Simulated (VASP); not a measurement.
**Mg5Sn: single point with PBEsol**

Crystal: Mg5Sn.

```
CELL_PARAMETERS angstrom
3.24863 0.00000 0.00000
-1.62431 2.81339 0.00000
0.00000 0.00000 15.48856
ATOMIC_POSITIONS crystal
Mg 0.00000 0.00000 0.16413
Mg 0.00000 0.00000 0.83587
Mg 0.66667 0.33333 0.33391
Mg 0.66667 0.33333 0.66609
Mg 0.00000 0.00000 0.50000
Sn 0.66667 0.33333 0.00000
```

| Item | Value |
| --- | --- |
| Program | VASP 6.6.1 |
| Task | single point |
| Functional | PBEsol |
| Potentials or basis | VASP PAW PBE potentials, release 64 (Mg, Sn_d) |
| Cutoff | 600 eV |
| k mesh | 10 × 10 × 2 |
| Occupations | methfessel-paxton, width 0.15 eV |
| Spin | no spin polarisation |

```
Pressure               : -0.7 GPa
Largest force          : 0.116 eV/Å
Band gap on the k mesh : zero (bands 12 and 13 overlap by 1.72 eV)
```

Forces on the atoms (eV/Å):
```
Mg   0.000  0.000  0.037
Mg   0.000  0.000 -0.037
Mg   0.000  0.000 -0.116
Mg   0.000  0.000  0.116
Mg   0.000  0.000  0.000
Sn   0.000  0.000  0.000
```

Stress tensor (GPa, compression positive):
```
-0.06  0.00  0.00
 0.00 -0.06  0.00
 0.00  0.00 -1.96
```

Levels at points of the mesh, in eV from the Fermi level:
```
           k point  band 10  band 11  band 12  band 13  band 14  band 15
(0.00, 0.00, 0.00)    -4.89    -2.21    -1.62     2.10     2.45     7.22
(0.50, 0.00, 0.00)    -1.97    -1.62    -0.55    -0.41    -0.02     0.15
(0.00, 0.00, 0.50)    -3.67    -3.53    -0.01     0.12     4.55     4.98
(0.50, 0.00, 0.50)    -1.66    -1.44    -1.20    -0.62     0.63     0.94
```

Run time: 3.8 min on 1 thread of Intel Xeon 8259CL, on a shared host, peak memory 0.36 GiB.

Caveat: the PAW data sets were made with another functional, which shifts forces and pressure a little; spin-orbit coupling is left out, which moves the levels of the heavy elements.
